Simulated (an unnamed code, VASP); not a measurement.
One calculation of AsP, two programs

```
CELL_PARAMETERS angstrom
3.43350 0.00000 0.00000
-1.71675 3.06270 0.00000
0.00000 0.00000 26.28277
ATOMIC_POSITIONS crystal
P 0.33396 0.66793 0.32254
As 0.66604 0.33207 0.37151
```

Change from the starting cell: uniaxial_y strain +3.0%.

Alike in both runs: task single point; functional HSE06; k mesh 6 × 6 × 1; no spin polarisation.

|  | VASP | unnamed code |
| --- | --- | --- |
| version | VASP 6.6.1 | unnamed code |
| potentials or method | VASP PAW PBE potentials, release 64 (P, As) | plane waves, PAW |
| plane-wave cutoff (eV) | 400 | 420 |
| occupations | gaussian, width 0.01 eV | fixed |
| valence electrons in the cell | 10 | 20 |

|  | VASP | unnamed code | unnamed code less VASP |
| --- | --- | --- | --- |
| gap on the k mesh at the Fermi level (eV) | 2.49 | 2.49 | -0.006 |
| rms of the force components (eV/Å) | 0.093 | 0.075 | -0.0185 |

Atom by atom the forces differ by 0.019 eV/Å (rms over components). VASP's potentials hold 10 valence electrons a cell and the unnamed code's 20, so a difference there can come from the potentials and not from the codes. The unnamed code's warnings: stress exchange threshold loose, stress scf threshold loose.

Run times:

|  | VASP | unnamed code |
| --- | --- | --- |
| wall time | not given | 81 s |
| run on | 1 core | 4 threads |
| processor | Intel Xeon 8259CL | Arm Neoverse V1 |
| launch command | `mpirun -np 1 vasp_std > vasp.out` | `dft run input.yaml --threads 4 --pin off --max-ram 5529MiB --backend cpu --events-out ev --progress --plain --runs-dir out` |

Each time is that of a single run on a host shared with other jobs, which can slow it. A time includes anything else that the run computed. The unnamed code was a development build. These times show the scale of the cost.
